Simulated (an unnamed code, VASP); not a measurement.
## MoS2 in VASP and in the unnamed code

```
Mo S
1.0
     1.57099    0.90701    5.96830
    -1.57099    0.90701    5.96830
     0.00000   -1.81402    5.96830
Mo S
1 2
Cartesian
  0.0000 0.0000 0.0000
  0.0000 0.0000 13.5325
  0.0000 0.0000 4.3724
```

Alike in both runs: functional PBE; dispersion D3(BJ); k mesh 6 × 6 × 6; occupations gaussian, width 0.1 eV; no spin polarisation.

The unnamed code relaxed the structure, and its values are those at the end. VASP's run is a single point on that final structure, the one shown.

|  | VASP | unnamed code |
| --- | --- | --- |
| version | VASP 6.6.1 | unnamed code |
| potentials or method | VASP PAW PBE potentials, release 64 (Mo_sv, S) | scalar-relativistic, plane waves, PAW |
| plane-wave cutoff (eV) | 520 | 420 |
| valence electrons in the cell | 26 | 26 |

|  | VASP | unnamed code | unnamed code less VASP |
| --- | --- | --- | --- |
| gap on the k mesh at the Fermi level (eV) | none | none | - |
| pressure (GPa) | -0.1 | 0.0 | +0.10 |
| rms of the force components (eV/Å) | 0.002 | 0.003 | +0.0007 |

A gap of «none» marks a metal or a gap that the smearing closes.

The k mesh is coarse, so the values compare programs but aren't converged.

Time and hardware:

- unnamed code: 5.3 s of wall time on 2 threads of an Arm Neoverse V1, started by `dft run input.yaml --threads 2 --pin off --max-ram 5120MiB --backend cpu --events-out ev --progress --plain --runs-dir out`.

Each time is that of a single run on a host shared with other jobs, which can slow it. The unnamed code's time covers its whole relaxation, of 5 steps. The unnamed code was a development build.
